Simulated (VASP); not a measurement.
# WSe2 in VASP: single point with r2SCAN

Aim: the single point of WSe2 with r2SCAN.

All numbers are computed with VASP 6.6.1; they aren't measurements. Logs are shortened: lines on timing, memory, paths and dates and some standing lists are left out, and cuts for length are marked.

### 1 The cell of the first run

The cell holds a slab with vacuum, 6 atoms: a = 3.360 Å, b = 3.360 Å, c = 23.435 Å, α = 90.00°, β = 90.00°, γ = 120.00°.

### 2 Single point, r2SCAN

POSCAR reads:

```
WSe2
1.0
    3.3601316458      0.0000000000      0.0000000000
   -1.6800658229      2.9099593653      0.0000000000
    0.0000000000      0.0000000000     23.4352452386
W Se
2 4
Direct
    0.6666666667      0.3333333333      0.1423922113
    0.3333333333      0.6666666667      0.8576077887
    0.3333333333      0.6666666667      0.2113531704
    0.6666666667      0.3333333333      0.9266195386
    0.3333333333      0.6666666667      0.0733804614
    0.6666666667      0.3333333333      0.7886468296
```

INCAR.step1 reads:

```
SYSTEM = WSe2
  ALGO = Normal
  EDIFF = 1E-4
  ENCUT = 520
  GGA = PE
  ISMEAR = 0
  LASPH = .TRUE.
  LCHARG = .FALSE.
  LREAL = .FALSE.
  LWAVE = .TRUE.
  NBANDS = 35
  NELM = 60
  PREC = Accurate
  SIGMA = 0.05
```

INCAR.step2 reads:

```
SYSTEM = WSe2
  ALGO = Normal
  EDIFF = 1E-6
  ENCUT = 520
  ISIF = 2
  ISMEAR = 0
  ISTART = 1
  LASPH = .TRUE.
  LCHARG = .TRUE.
  LELF = .TRUE.
  LMIXTAU = .TRUE.
  LREAL = .FALSE.
  LVHAR = .TRUE.
  LWAVE = .FALSE.
  METAGGA = R2SCAN
  NBANDS = 35
  NELM = 60
  PREC = Accurate
  SIGMA = 0.05
```

KPOINTS reads:

```
k-points
0
G
  12 12 2
  0 0 0
```

Potentials or basis: VASP PAW PBE potentials, release 64 (W_sv, Se).

On the command line:

```sh
> cat potpaw_PBE.64/W_sv/POTCAR potpaw_PBE.64/Se/POTCAR > POTCAR
> cp INCAR.step1 INCAR
> mpirun -np 1 vasp_std > vasp.out
> cp INCAR.step2 INCAR
> mpirun -np 1 vasp_std > vasp.out
```

OUTCAR:

```text
SYSTEM = WSe2
   EDIFF = 1E-6
   ENCUT = 520
   ISIF = 2
   ISMEAR = 0
   ISTART = 1
   LASPH = .TRUE.
   LREAL = .FALSE.
   METAGGA = R2SCAN
   NELM = 60
   PREC = Accurate

 ion  position               nearest neighbor table
   1  0.667  0.333  0.142-   3 2.52   3 2.52   3 2.52   5 2.53   5 2.53   5 2.53
   2  0.333  0.667  0.858-   6 2.52   6 2.52   6 2.52   4 2.53   4 2.53   4 2.53
   3  0.333  0.667  0.211-   1 2.52   1 2.52   1 2.52
   4  0.667  0.333  0.927-   2 2.53   2 2.53   2 2.53
   5  0.333  0.667  0.073-   1 2.53   1 2.53   1 2.53
   6  0.667  0.333  0.789-   2 2.52   2 2.52   2 2.52

  LATTYP: Found a hexagonal cell.
 ALAT       =     3.3601316458
 C/A-ratio  =     6.9745021056

  Lattice vectors:

 A1 = (   3.3601316458,   0.0000000000,   0.0000000000)
 A2 = (  -1.6800658229,   2.9099593653,   0.0000000000)
 A3 = (   0.0000000000,   0.0000000000,  23.4352452386)

Analysis of symmetry for initial positions (statically):
=====================================================================
 Subroutine PRICEL returns:
 Original cell was already a primitive cell.

 Routine SETGRP: Setting up the symmetry group for a
 hexagonal supercell.

 Subroutine GETGRP returns: Found 12 space group operations
 (whereof 12 operations were pure point group operations)
 out of a pool of 24 trial point group operations.

The static configuration has the point symmetry D_3d.

Analysis of symmetry for dynamics (positions and initial velocities):
=====================================================================
 Subroutine PRICEL returns:
 Original cell was already a primitive cell.

 Routine SETGRP: Setting up the symmetry group for a
 hexagonal supercell.

 Subroutine GETGRP returns: Found 12 space group operations
 (whereof 12 operations were pure point group operations)
 out of a pool of 24 trial point group operations.

The dynamic configuration has the point symmetry D_3d.

 Subroutine INISYM returns: Found 12 space group operations
 (whereof 12 operations are pure point group operations),
 and found     1 'primitive' translations

----------------------------------------------------------------------------------------

                                     Primitive cell

  volume of cell :     229.1462

  direct lattice vectors                    reciprocal lattice vectors
     3.360131646  0.000000000  0.000000000     0.297607387  0.171823705  0.000000000
    -1.680065823  2.909959365  0.000000000     0.000000000  0.343647410  0.000000000
     0.000000000  0.000000000 23.435245239     0.000000000  0.000000000  0.042670772

  length of vectors
     3.360131646  3.360131646 23.435245239     0.343647410  0.343647410  0.042670772

  position of ions in fractional coordinates (direct lattice)
     0.666666667  0.333333333  0.142392211
     0.333333333  0.666666667  0.857607789
     0.333333333  0.666666667  0.211353170
     0.666666667  0.333333333  0.926619539
     0.333333333  0.666666667  0.073380461
     0.666666667  0.333333333  0.788646830

  ion indices of the primitive-cell ions
   primitive index   ion index
                 1           1
                 2           2
                 3           3
                 4           4
                 5           5
                 6           6

----------------------------------------------------------------------------------------

 KPOINTS: k-points

Automatic generation of k-mesh.
 Grid dimensions read from file:
 generate k-points for:   12   12    2

 Generating k-lattice:

  Cartesian coordinates                     Fractional coordinates (reciprocal lattice)
     0.024800616  0.014318642  0.000000000     0.083333333 -0.000000000  0.000000000
     0.000000000  0.028637284  0.000000000     0.000000000  0.083333333  0.000000000
     0.000000000  0.000000000  0.021335386     0.000000000  0.000000000  0.500000000

  Length of vectors
     0.028637284  0.028637284  0.021335386

  Shift w.r.t. Gamma in fractional coordinates (k-lattice)
     0.000000000  0.000000000  0.000000000

 Subroutine IBZKPT returns following result:
 ===========================================

 Found     38 irreducible k-points:

 Following reciprocal coordinates:
            Coordinates               Weight
  0.000000  0.000000  0.000000      1.000000
  0.083333  0.000000  0.000000      6.000000
  0.166667  0.000000  0.000000      6.000000
  0.250000  0.000000  0.000000      6.000000
  0.333333 -0.000000  0.000000      6.000000
  0.416667  0.000000  0.000000      6.000000
[... 16 lines left out ...]
  0.250000  0.000000  0.500000      6.000000
  0.333333 -0.000000  0.500000      6.000000
 [... further k-points ...]
   k-points           NKPTS =     38   k-points in BZ     NKDIM =     38   number of bands    NBANDS=     35
   number of dos      NEDOS =    301   number of ions     NIONS =      6
   total plane-waves  NPLWV = 141120
   dimension x,y,z NGX =    28 NGY =   28 NGZ =  180
   dimension x,y,z NGXF=    56 NGYF=   56 NGZF=  360
   ions per type =               2   4
   NGX,Y,Z   is equivalent  to a cutoff of  13.85, 13.85, 12.77 a.u.
   NGXF,Y,Z  is equivalent  to a cutoff of  27.71, 27.71, 25.54 a.u.
 SYSTEM =  WSe2
   PREC   = accura    normal or accurate (medium, high low for compatibility)
   ISTART =      1    job   : 0-new  1-cont  2-samecut
   ICHARG =      0    charge: 1-file 2-atom 10-const
   ISPIN  =      1    spin polarized calculation?
   LNONCOLLINEAR =      F non collinear calculations
   LSORBIT =      F    spin-orbit coupling
   LASPH  =      T    aspherical Exc in radial PAW
   ENCUT  =  520.0 eV  38.22 Ry    6.18 a.u.   6.25  6.25 43.57*2*pi/ulx,y,z
   NELM   =     60;   NELMIN=  2; NELMDL=  0     # of ELM steps
   EDIFF  = 0.1E-05   stopping-criterion for ELM
   LREAL  =      F    real-space projection
   EDIFFG = 0.1E-04   stopping-criterion for IOM
   NSW    =      0    number of steps for IOM
   IBRION =     -1    ionic relax: 0-MD 1-quasi-New 2-CG
   NFREE  =      0    steps in history (QN), initial steepest desc. (CG)
   ISIF   =      2    stress and relaxation
   ISYM   =      2    0-nonsym 1-usesym 2-fastsym
   POTIM  = 0.5000    time-step for ionic-motion
   TEBEG  =    0.0;   TEEND  =   0.0 temperature during run
   PSTRESS=    0.0 pullay stress
   NELECT =      52.0000    total number of electrons
   NUPDOWN=      -1.0000    fix difference up-down
   EMIN   =  10.00;   EMAX   =-10.00  energy-range for DOS
   EFERMI =   0.00;   METHOD = LEGACY
   ISMEAR =     0;   SIGMA  =   0.05  broadening in eV -4-tet -1-fermi 0-gaus
   EFERMI_NEDOS =   21; number of points for ismear=-14 and -15
   IALGO  =     38    algorithm
   IMIX   =      4    mixing-type and parameters
     AMIX     =   0.40;   BMIX     =  1.00
     AMIX_MAG =   1.60;   BMIX_MAG =  1.00
  volume/ion in A,a.u.               =      38.19       257.73
  Fermi-wavevector in a.u.,A,eV,Ry     =   0.998554  1.886994 13.566516  0.997111
  Thomas-Fermi vector in A             =   2.130786
   LORBIT       =      0    0 simple, 1 ext, 2 COOP (PROOUT), +10 PAW based schemes
   METAGGA = R2SCAN    functional components
   LHFCALC =     F    Hartree Fock is set to
   AEXX    =    0.0000 exact exchange contribution
   IVDW    =     0    specifies the selected vdW correction
   LEPSILON=     F    determine dielectric tensor
   LRPA    =     F    only Hartree local field effects (RPA)
 non-spin polarized calculation
 Gauss-broadening in eV      SIGMA  =   0.05
  energy-cutoff  :      520.00
  volume of cell :      229.15
 maximum number of plane-waves:      6231
 NGX is ok and might be reduce to    28

 number of electron      52.0000000 magnetization

 Free energy of the ion-electron system (eV)
  ---------------------------------------------------
  ext. energy  EPLUGINS =         0.00000000
  ---------------------------------------------------
  free energy    TOTEN  =      -163.48141259 eV

  energy without entropy =     -163.48141259  energy(sigma->0) =     -163.48141259

 E-fermi :   1.0454     XC(G=0):  -6.4615

 val. band max:        0.8191335631   @ k =   0.0000   0.0000   0.5000
 cond. band min:       1.8898526559   @ k =   0.3333   0.3333   0.5000
 fundamental gap:      1.0707190928
 Fermi energy:         1.0454242110

 k-point     1 :       0.0000    0.0000    0.0000
  band No.  band energies     occupation
      1     -75.5102      2.00000
      2     -75.5102      2.00000
      3     -39.0669      2.00000
      4     -39.0669      2.00000
      5     -39.0178      2.00000
      6     -39.0178      2.00000
[... 27 lines left out ...]
     34       3.8168      0.00000
     35       5.3984      0.00000

 k-point     2 :       0.0833    0.0000    0.0000
  band No.  band energies     occupation
      1     -75.5096      2.00000
      2     -75.5096      2.00000
      3     -39.0642      2.00000
      4     -39.0642      2.00000
      5     -39.0317      2.00000
      6     -39.0317      2.00000
[... 27 lines left out ...]
     34       3.7161      0.00000
     35       5.7889      0.00000

 k-point     3 :       0.1667    0.0000    0.0000
  band No.  band energies     occupation
      1     -75.5080      2.00000
      2     -75.5080      2.00000
      3     -39.0695      2.00000
      4     -39.0695      2.00000
      5     -39.0567      2.00000
      6     -39.0567      2.00000
[... 27 lines left out ...]
     34       4.1699      0.00000
     35       6.2699      0.00000

 k-point     4 :       0.2500    0.0000    0.0000
  band No.  band energies     occupation
      1     -75.5058      2.00000
      2     -75.5057      2.00000
      3     -39.1206      2.00000
      4     -39.1206      2.00000
      5     -39.0465      2.00000
      6     -39.0465      2.00000
[... 27 lines left out ...]
     34       4.6593      0.00000
     35       6.8358      0.00000

 k-point     5 :       0.3333   -0.0000    0.0000
  band No.  band energies     occupation
      1     -75.5035      2.00000
      2     -75.5035      2.00000
      3     -39.1713      2.00000
      4     -39.1713      2.00000
      5     -39.0539      2.00000
      6     -39.0539      2.00000
[... 638 lines left out ...]
 k-point    22 :       0.1667    0.0000    0.5000
  band No.  band energies     occupation
      1     -75.5080      2.00000
      2     -75.5080      2.00000
      3     -39.0695      2.00000
      4     -39.0695      2.00000
      5     -39.0567      2.00000
      6     -39.0567      2.00000
[... 27 lines left out ...]
     34       4.1699      0.00000
     35       6.2883      0.00000

 k-point    23 :       0.2500    0.0000    0.5000
  band No.  band energies     occupation
      1     -75.5058      2.00000
      2     -75.5057      2.00000
      3     -39.1206      2.00000
      4     -39.1206      2.00000
      5     -39.0465      2.00000
      6     -39.0465      2.00000
[... 27 lines left out ...]
     34       4.6593      0.00000
     35       6.8582      0.00000

 k-point    24 :       0.3333   -0.0000    0.5000
  band No.  band energies     occupation
      1     -75.5035      2.00000
      2     -75.5035      2.00000
      3     -39.1713      2.00000
      4     -39.1713      2.00000
      5     -39.0540      2.00000
      6     -39.0539      2.00000
[... 27 lines left out ...]
     34       5.0289      0.00000
     35       6.7891      0.00000

 [... further k-points ...]
[... 5 lines left out ...]
  --------------------------------------------------------------------------------------
  -------------------------------------------------------------------------------------
  Total       -0.9621471     -0.9621471      3.8569288     -0.0000000      0.0000000      0.0000000
  in kB       -6.7272775     -6.7272775     26.9674254     -0.0000000      0.0000000      0.0000000
  external PRESSURE =       4.5042901 kB  Pullay stress =       0.0000000 kB

 VOLUME and BASIS-vectors are now :
 -----------------------------------------------------------------------------
  energy-cutoff  :      520.00
  volume of cell :      229.15
      direct lattice vectors                 reciprocal lattice vectors
     3.360131646  0.000000000  0.000000000     0.297607387  0.171823705  0.000000000
    -1.680065823  2.909959365  0.000000000     0.000000000  0.343647410  0.000000000
     0.000000000  0.000000000 23.435245239     0.000000000  0.000000000  0.042670772

 POSITION                                       TOTAL-FORCE (eV/Angst)
 -----------------------------------------------------------------------------------
      1.68007      0.96999      3.33700        -0.000000     -0.000000      0.001197
     -0.00000      1.93997     20.09825         0.000000      0.000000     -0.001197
     -0.00000      1.93997      4.95311         0.000000     -0.000000      0.588197
      1.68007      0.96999     21.71556         0.000000      0.000000      0.569776
     -0.00000      1.93997      1.71969        -0.000000      0.000000     -0.569776
      1.68007      0.96999     18.48213         0.000000      0.000000     -0.588197
 -----------------------------------------------------------------------------------
    total drift:                               -0.000000      0.000000     -0.000000

  FREE ENERGIE OF THE ION-ELECTRON SYSTEM (eV)
  ---------------------------------------------------
  free  energy   TOTEN  =      -163.4814125883 eV

  energy  without entropy=     -163.4814125883  energy(sigma->0) =     -163.48141259
```

Run time: 18 min. Hardware: 1 thread of Intel Xeon 6975P-C (Granite Rapids), shared host; peak memory 0.53 GiB.

Results:

- Free energy: -163.4814 eV
- Largest force: 0.588 eV/Å
- Band gap on the k mesh: 1.07 eV (least direct gap 1.39 eV)

Forces in eV/Å, atoms in the order of the input:
```
W    0.000  0.000  0.001
W    0.000  0.000 -0.001
Se   0.000  0.000  0.588
Se   0.000  0.000  0.570
Se   0.000  0.000 -0.570
Se   0.000  0.000 -0.588
```

Levels at points of the mesh, in eV from the valence-band top:
| k point | band 24 | band 25 | band 26 | band 27 | band 28 | band 29 |
| --- | --- | --- | --- | --- | --- | --- |
| (0.00, 0.00, 0.00) | -1.81 | -0.47 | 0.00 | 2.67 | 2.67 | 2.69 |
| (0.50, 0.00, 0.00) | -1.60 | -1.32 | -1.26 | 1.99 | 2.00 | 2.40 |
| (0.00, 0.00, 0.50) | -1.81 | -0.47 | 0.00 | 2.67 | 2.67 | 2.69 |
| (0.50, 0.00, 0.50) | -1.60 | -1.32 | -1.26 | 1.99 | 2.00 | 2.40 |

Caveat: there is no dipole correction, which matters where the two faces differ; the PAW data sets were made with another functional, which shifts forces and pressure a little; spin-orbit coupling is left out, which moves the levels of the heavy elements.
